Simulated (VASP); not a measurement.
# SnSe in VASP: single point with PBE

Aim: the single point of SnSe with PBE.

All numbers are computed with VASP 6.6.1; they aren't measurements. Logs are shortened: lines on timing, memory, paths and dates and some standing lists are left out, and cuts for length are marked.

### 1 The cell of the first run

The cell holds a wire or tube with vacuum around it, 16 atoms: a = 18.300 Å, b = 18.600 Å, c = 3.914 Å, α = 90.00°, β = 90.00°, γ = 90.00°.

### 2 Single point, PBE

Input file INCAR:

```
SYSTEM = SnSe
  PREC = Accurate
  ENCUT = 520
  EDIFF = 1E-6
  ISMEAR = 0
  SIGMA = 0.05
  LREAL = Auto
  LASPH = .True.
  NELM = 60
  ALGO = Normal
  ISIF = 2
  LWAVE = .False.
  LCHARG = .False.
  GGA = PE
  NBANDS = 94
```

Input file KPOINTS:

```
Automatic mesh
0
Gamma
  1 1 12
  0 0 0
```

Input file POSCAR:

```
SnSe
1.0
   18.3000000000      0.0000000000      0.0000000000
    0.0000000000     18.6000000000      0.0000000000
    0.0000000000      0.0000000000      3.9142624123
Sn Se
8 8
Direct
    0.6867708112      0.5492379092      0.5000000000
    0.5966796860      0.6647532552      1.0000000000
    0.4499549120      0.6837583788      0.5000000000
    0.3325458717      0.5951203363      1.0000000000
    0.3132291888      0.4507620908      0.5000000000
    0.4033203140      0.3352467448      1.0000000000
    0.5500450880      0.3162416212      0.5000000000
    0.6674541283      0.4048796637      1.0000000000
    0.7410535514      0.6369276177      1.0000000000
    0.5720409005      0.7645238446      0.5000000000
    0.3608276672      0.7371655909      1.0000000000
    0.2311396989      0.5708789505      0.5000000000
    0.2589464486      0.3630723823      1.0000000000
    0.4279590995      0.2354761554      0.5000000000
    0.6391723328      0.2628344091      1.0000000000
    0.7688603011      0.4291210495      0.5000000000
```

Potentials or basis: VASP PAW PBE potentials, release 64 (Sn_d, Se).

The run is started by

```console
cat potpaw_PBE.64/Sn_d/POTCAR potpaw_PBE.64/Se/POTCAR > POTCAR
mpirun -np 1 vasp_std > vasp.out
```

OUTCAR:

```text
SYSTEM = SnSe
   PREC = Accurate
   ENCUT = 520
   EDIFF = 1E-6
   ISMEAR = 0
   LREAL = Auto
   LASPH = .True.
   NELM = 60
   ISIF = 2
   GGA = PE

 ion  position               nearest neighbor table
   1  0.687  0.549  0.500-  16 2.69   9 2.73   9 2.73   2 3.34   2 3.34   8 3.34   8 3.34
   2  0.597  0.665  0.000-   9 2.69  10 2.73  10 2.73   3 3.34   3 3.34   1 3.34   1 3.34
   3  0.450  0.684  0.500-  10 2.69  11 2.73  11 2.73   2 3.34   2 3.34   4 3.34   4 3.34
   4  0.333  0.595  0.000-  11 2.69  12 2.73  12 2.73   5 3.34   5 3.34   3 3.34   3 3.34
   5  0.313  0.451  0.500-  12 2.69  13 2.73  13 2.73   6 3.34   6 3.34   4 3.34   4 3.34
   6  0.403  0.335  0.000-  13 2.69  14 2.73  14 2.73   7 3.34   7 3.34   5 3.34   5 3.34
   7  0.550  0.316  0.500-  14 2.69  15 2.73  15 2.73   6 3.34   6 3.34   8 3.34   8 3.34
   8  0.667  0.405  0.000-  15 2.69  16 2.73  16 2.73   1 3.34   1 3.34   7 3.34   7 3.34
   9  0.741  0.637  0.000-   2 2.69   1 2.73   1 2.73
  10  0.572  0.765  0.500-   3 2.69   2 2.73   2 2.73
  11  0.361  0.737  0.000-   4 2.69   3 2.73   3 2.73
  12  0.231  0.571  0.500-   5 2.69   4 2.73   4 2.73
  13  0.259  0.363  0.000-   6 2.69   5 2.73   5 2.73
  14  0.428  0.235  0.500-   7 2.69   6 2.73   6 2.73
  15  0.639  0.263  0.000-   8 2.69   7 2.73   7 2.73
  16  0.769  0.429  0.500-   1 2.69   8 2.73   8 2.73

  LATTYP: Found a simple orthorhombic cell.
 ALAT       =     3.9142624123
 B/A-ratio  =     4.6752103136
 C/A-ratio  =     4.7518531056

  Lattice vectors:

 A1 = (   0.0000000000,   0.0000000000,   3.9142624123)
 A2 = (  18.3000000000,   0.0000000000,   0.0000000000)
 A3 = (   0.0000000000,  18.6000000000,   0.0000000000)

Analysis of symmetry for initial positions (statically):
=====================================================================
 Subroutine PRICEL returns:
 Original cell was already a primitive cell.

 Routine SETGRP: Setting up the symmetry group for a
 simple orthorhombic supercell.

 Subroutine GETGRP returns: Found  4 space group operations
 (whereof  4 operations were pure point group operations)
 out of a pool of  8 trial point group operations.

The static configuration has the point symmetry C_2h.

Analysis of symmetry for dynamics (positions and initial velocities):
=====================================================================
 Subroutine PRICEL returns:
 Original cell was already a primitive cell.

 Routine SETGRP: Setting up the symmetry group for a
 simple orthorhombic supercell.

 Subroutine GETGRP returns: Found  4 space group operations
 (whereof  4 operations were pure point group operations)
 out of a pool of  8 trial point group operations.

The dynamic configuration has the point symmetry C_2h.

 Subroutine INISYM returns: Found  4 space group operations
 (whereof  4 operations are pure point group operations),
 and found     1 'primitive' translations

----------------------------------------------------------------------------------------

                                     Primitive cell

  volume of cell :    1332.3366

  direct lattice vectors                    reciprocal lattice vectors
    18.300000000  0.000000000  0.000000000     0.054644809  0.000000000  0.000000000
     0.000000000 18.600000000  0.000000000     0.000000000  0.053763441  0.000000000
     0.000000000  0.000000000  3.914262412     0.000000000  0.000000000  0.255475973

  length of vectors
    18.300000000 18.600000000  3.914262412     0.054644809  0.053763441  0.255475973

  position of ions in fractional coordinates (direct lattice)
     0.686770811  0.549237909  0.500000000
     0.596679686  0.664753255  0.000000000
     0.449954912  0.683758379  0.500000000
     0.332545872  0.595120336  0.000000000
     0.313229189  0.450762091  0.500000000
     0.403320314  0.335246745  0.000000000
[... 8 lines left out ...]
     0.639172333  0.262834409  0.000000000
     0.768860301  0.429121049  0.500000000

  ion indices of the primitive-cell ions
   primitive index   ion index
                 1           1
                 2           2
                 3           3
                 4           4
                 5           5
                 6           6
[... 8 lines left out ...]
                15          15
                16          16

----------------------------------------------------------------------------------------

 KPOINTS: Automatic mesh

Automatic generation of k-mesh.
 Grid dimensions read from file:
 generate k-points for:    1    1   12

 Generating k-lattice:

  Cartesian coordinates                     Fractional coordinates (reciprocal lattice)
     0.054644809  0.000000000  0.000000000     1.000000000  0.000000000  0.000000000
     0.000000000  0.053763441  0.000000000     0.000000000  1.000000000  0.000000000
     0.000000000  0.000000000  0.021289664     0.000000000  0.000000000  0.083333333

  Length of vectors
     0.054644809  0.053763441  0.021289664

  Shift w.r.t. Gamma in fractional coordinates (k-lattice)
     0.000000000  0.000000000  0.000000000

 Subroutine IBZKPT returns following result:
 ===========================================

 Found      7 irreducible k-points:

 Following reciprocal coordinates:
            Coordinates               Weight
  0.000000  0.000000  0.000000      1.000000
  0.000000  0.000000  0.083333      2.000000
  0.000000  0.000000  0.166667      2.000000
  0.000000  0.000000  0.250000      2.000000
  0.000000  0.000000  0.333333      2.000000
  0.000000  0.000000  0.416667      2.000000
  0.000000  0.000000  0.500000      1.000000
   k-points           NKPTS =      7   k-points in BZ     NKDIM =      7   number of bands    NBANDS=     94
   number of dos      NEDOS =    301   number of ions     NIONS =     16
   total plane-waves  NPLWV = 588000
   dimension x,y,z NGX =   140 NGY =  140 NGZ =   30
   dimension x,y,z NGXF=   280 NGYF=  280 NGZF=   60
   ions per type =               8   8
   NGX,Y,Z   is equivalent  to a cutoff of  12.72, 12.51, 12.74 a.u.
   NGXF,Y,Z  is equivalent  to a cutoff of  25.44, 25.03, 25.48 a.u.
 SYSTEM =  SnSe
   PREC   = accura    normal or accurate (medium, high low for compatibility)
   ISTART =      0    job   : 0-new  1-cont  2-samecut
   ICHARG =      2    charge: 1-file 2-atom 10-const
   ISPIN  =      1    spin polarized calculation?
   LNONCOLLINEAR =      F non collinear calculations
   LSORBIT =      F    spin-orbit coupling
   LASPH  =      T    aspherical Exc in radial PAW
   ENCUT  =  520.0 eV  38.22 Ry    6.18 a.u.  34.03 34.58  7.28*2*pi/ulx,y,z
   NELM   =     60;   NELMIN=  2; NELMDL= -5     # of ELM steps
   EDIFF  = 0.1E-05   stopping-criterion for ELM
   LREAL  =      T    real-space projection
   EDIFFG = 0.1E-04   stopping-criterion for IOM
   NSW    =      0    number of steps for IOM
   IBRION =     -1    ionic relax: 0-MD 1-quasi-New 2-CG
   NFREE  =      0    steps in history (QN), initial steepest desc. (CG)
   ISIF   =      2    stress and relaxation
   ISYM   =      2    0-nonsym 1-usesym 2-fastsym
   POTIM  = 0.5000    time-step for ionic-motion
   TEBEG  =    0.0;   TEEND  =   0.0 temperature during run
   PSTRESS=    0.0 pullay stress
   NELECT =     160.0000    total number of electrons
   NUPDOWN=      -1.0000    fix difference up-down
   EMIN   =  10.00;   EMAX   =-10.00  energy-range for DOS
   EFERMI =   0.00;   METHOD = LEGACY
   ISMEAR =     0;   SIGMA  =   0.05  broadening in eV -4-tet -1-fermi 0-gaus
   EFERMI_NEDOS =   21; number of points for ismear=-14 and -15
   IALGO  =     38    algorithm
   IMIX   =      4    mixing-type and parameters
     AMIX     =   0.40;   BMIX     =  1.00
     AMIX_MAG =   1.60;   BMIX_MAG =  1.00
  volume/ion in A,a.u.               =      83.27       561.94
  Fermi-wavevector in a.u.,A,eV,Ry     =   0.807688  1.526309  8.875890  0.652360
  Thomas-Fermi vector in A             =   1.916354
   LORBIT       =      0    0 simple, 1 ext, 2 COOP (PROOUT), +10 PAW based schemes
   GGA     = PE    functional components
   LHFCALC =     F    Hartree Fock is set to
   AEXX    =    0.0000 exact exchange contribution
   IVDW    =     0    specifies the selected vdW correction
   LEPSILON=     F    determine dielectric tensor
   LRPA    =     F    only Hartree local field effects (RPA)
 non-spin polarized calculation
 Gauss-broadening in eV      SIGMA  =   0.05
  energy-cutoff  :      520.00
  volume of cell :     1332.34
 maximum number of plane-waves:     35951
 NGX is ok and might be reduce to   140

 number of electron     159.9999943 magnetization

 Free energy of the ion-electron system (eV)
  ---------------------------------------------------
  ext. energy  EPLUGINS =         0.00000000
  ---------------------------------------------------
  free energy    TOTEN  =       -62.37993122 eV

  energy without entropy =      -62.37993122  energy(sigma->0) =      -62.37993122

 E-fermi :  -1.7480     XC(G=0):  -3.9479

 val. band max:       -2.0074277764   @ k =   0.0000   0.0000   0.1667
 cond. band min:      -0.6469517333   @ k =   0.0000   0.0000   0.0000
 fundamental gap:      1.3604760431
 Fermi energy:        -1.7479989116

 k-point     1 :       0.0000    0.0000    0.0000
  band No.  band energies     occupation
      1     -23.1432      2.00000
      2     -23.1193      2.00000
      3     -23.1193      2.00000
      4     -23.1144      2.00000
      5     -23.1032      2.00000
      6     -23.1032      2.00000
[... 84 lines left out ...]
     91       1.5535      0.00000
     92       2.1520      0.00000

 k-point     2 :       0.0000    0.0000    0.0833
  band No.  band energies     occupation
      1     -23.1422      2.00000
      2     -23.1215      2.00000
      3     -23.1214      2.00000
      4     -23.1107      2.00000
      5     -23.1004      2.00000
      6     -23.1004      2.00000
[... 464 lines left out ...]
     91       1.4593      0.00000
     92       1.4596      0.00000

 k-point     7 :       0.0000    0.0000    0.5000
  band No.  band energies     occupation
      1     -23.1322      2.00000
      2     -23.1321      2.00000
      3     -23.1164      2.00000
      4     -23.1164      2.00000
      5     -23.1163      2.00000
      6     -23.1163      2.00000
[... 84 lines left out ...]
     91       1.4148      0.00000
     92       1.4151      0.00000
 [bands above 92 left out]

------------------------ aborting loop because EDIFF is reached ----------------------------------------

  FORCE on cell =-STRESS in cart. coord.  units (eV):
  Direction    XX          YY          ZZ          XY          YZ          ZX
  --------------------------------------------------------------------------------------
  -------------------------------------------------------------------------------------
  Total        8.5020871      8.4836512      9.3541192     -0.0193082      0.0000000      0.0000000
  in kB       10.2240311     10.2018613     11.2486269     -0.0232188      0.0000000      0.0000000
  external PRESSURE =      10.5581731 kB  Pullay stress =       0.0000000 kB

 VOLUME and BASIS-vectors are now :
 -----------------------------------------------------------------------------
  energy-cutoff  :      520.00
  volume of cell :     1332.34
      direct lattice vectors                 reciprocal lattice vectors
    18.300000000  0.000000000  0.000000000     0.054644809  0.000000000  0.000000000
     0.000000000 18.600000000  0.000000000     0.000000000  0.053763441  0.000000000
     0.000000000  0.000000000  3.914262412     0.000000000  0.000000000  0.255475973

 POSITION                                       TOTAL-FORCE (eV/Angst)
 -----------------------------------------------------------------------------------
     12.56791     10.21583      1.95713        -0.622883      0.136394     -0.000000
     10.91924     12.36441      0.00000        -0.532027     -0.345778      0.000000
      8.23417     12.71791      1.95713        -0.138783     -0.620269     -0.000000
      6.08559     11.06924      0.00000         0.348382     -0.539063      0.000000
      5.73209      8.38417      1.95713         0.622883     -0.136394      0.000000
      7.38076      6.23559      0.00000         0.532027      0.345778     -0.000000
[... 8 lines left out ...]
     11.69685      4.88872      0.00000         0.232780     -0.809129      0.000000
     14.07014      7.98165      1.95713         0.727335     -0.408279      0.000000
 -----------------------------------------------------------------------------------
    total drift:                                0.000000     -0.000000      0.000000

  FREE ENERGIE OF THE ION-ELECTRON SYSTEM (eV)
  ---------------------------------------------------
  free  energy   TOTEN  =       -62.3799312172 eV

  energy  without entropy=      -62.3799312172  energy(sigma->0) =      -62.37993122
```

It took 36 min on 1 thread of Oxide Virtual Turin-like, shared host; peak memory 1.3 GiB.

What came out:

| Item | Value |
| --- | --- |
| Free energy | -62.3799 eV |
| Largest force | 0.846 eV/Å |
| Band gap on the k mesh | 1.36 eV (least direct gap 1.60 eV) |

Forces on the atoms (eV/Å):
```
Sn  -0.623  0.136  0.000
Sn  -0.532 -0.346  0.000
Sn  -0.139 -0.620  0.000
Sn   0.348 -0.539  0.000
Sn   0.623 -0.136  0.000
Sn   0.532  0.346  0.000
Sn   0.139  0.620  0.000
Sn  -0.348  0.539  0.000
Se   0.802  0.235  0.000
Se   0.420  0.735  0.000
Se  -0.233  0.809  0.000
Se  -0.727  0.408  0.000
Se  -0.802 -0.235  0.000
Se  -0.420 -0.735  0.000
Se   0.233 -0.809  0.000
Se   0.727 -0.408  0.000
```

Caveat: spin-orbit coupling is left out, which moves the levels of the heavy elements.
